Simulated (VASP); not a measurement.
**Te2Mo: single point with PBE+U**

Te2Mo:

```xyz
6
Lattice="3.5182 0.0000 0.0000 -1.7591 3.0469 0.0000 0.0000 0.0000 13.9736" Properties=species:S:1:pos:R:3 pbc="T T T"
Te    0.0000    2.0312    8.6776
Te    1.7591    1.0156    1.6908
Te    0.0000    2.0312   12.2828
Te    1.7591    1.0156    5.2960
Mo    0.0000    2.0312    3.4934
Mo    1.7591    1.0156   10.4802
```

```
Program             : VASP 6.6.1
Task                : single point
Functional          : PBE
Potentials or basis : VASP PAW PBE potentials, release 64 (Te, Mo_sv)
Cutoff              : 500 eV
k mesh              : 6 × 6 × 2
Occupations         : gaussian, width 0.05 eV
Spin                : collinear spin
Starting moments    : [0.0, 0.0, 0.0, 0.0, 2.2, -2.2] μB
Hubbard terms       : Mo d U = 4.0 eV
```

The pressure is 4.3 GPa, the largest force is 0.402 eV/Å and the band gap on the k mesh is 0.80 eV (least direct gap 1.05 eV). The net moment is 0.00 μB per cell and the valence electrons inside the program's atomic spheres are Te 3.44; Mo 12.32.

Forces on the atoms (eV/Å):
```
Te   0.000  0.000 -0.402
Te   0.000  0.000 -0.402
Te   0.000  0.000  0.402
Te   0.000  0.000  0.402
Mo   0.000  0.000  0.000
Mo   0.000  0.000  0.000
```

Stress tensor (GPa, compression positive):
```
3.89 0.00 0.00
0.00 3.89 0.00
0.00 0.00 5.09
```

Levels at points of the mesh, in eV from the valence-band top:
Spin up:
| k point | band 23 | band 24 | band 25 | band 26 | band 27 | band 28 | band 29 | band 30 |
| --- | --- | --- | --- | --- | --- | --- | --- | --- |
| (0.00, 0.00, 0.00) | -1.06 | -1.05 | -0.42 | 0.00 | 2.83 | 2.83 | 2.96 | 2.96 |
| (0.50, 0.00, 0.00) | -1.10 | -1.01 | -0.70 | -0.41 | 1.27 | 1.32 | 1.47 | 1.79 |
| (0.00, 0.00, 0.50) | -1.08 | -1.08 | -0.10 | -0.10 | 2.87 | 2.87 | 2.87 | 2.87 |
| (0.50, 0.00, 0.50) | -1.04 | -1.04 | -0.55 | -0.55 | 1.29 | 1.29 | 1.65 | 1.65 |
Spin down:
| k point | band 24 | band 25 | band 26 | band 27 | band 28 | band 29 |
| --- | --- | --- | --- | --- | --- | --- |
| (0.00, 0.00, 0.00) | -1.05 | -0.42 | 0.00 | 2.83 | 2.83 | 2.96 |
| (0.50, 0.00, 0.00) | -1.01 | -0.70 | -0.41 | 1.27 | 1.32 | 1.47 |
| (0.00, 0.00, 0.50) | -1.08 | -0.10 | -0.10 | 2.87 | 2.87 | 2.87 |
| (0.50, 0.00, 0.50) | -1.04 | -0.55 | -0.55 | 1.29 | 1.29 | 1.65 |

Eigenvalues of the final occupation matrices:
```csv
site,spin,trace,eigenvalues
site 5 d,1,1.97,0.39 0.39 0.39 0.40 0.40
site 5 d,2,1.97,0.39 0.39 0.39 0.40 0.40
site 6 d,1,1.97,0.39 0.39 0.39 0.40 0.40
site 6 d,2,1.97,0.39 0.39 0.39 0.40 0.40
```

Run time: 2.8 min on 1 thread of Oxide Virtual Turin-like Processor (shared host), peak memory 0.36 GiB.

Caveat: the cell stands under pressure; spin-orbit coupling is left out, which moves the levels of the heavy elements; this functional lacks dispersion, which binds layers or chains, so the pressure and a relaxed spacing across them are unreliable; the U is typed as a test and isn't derived for this compound. A k mesh can miss the band edges.
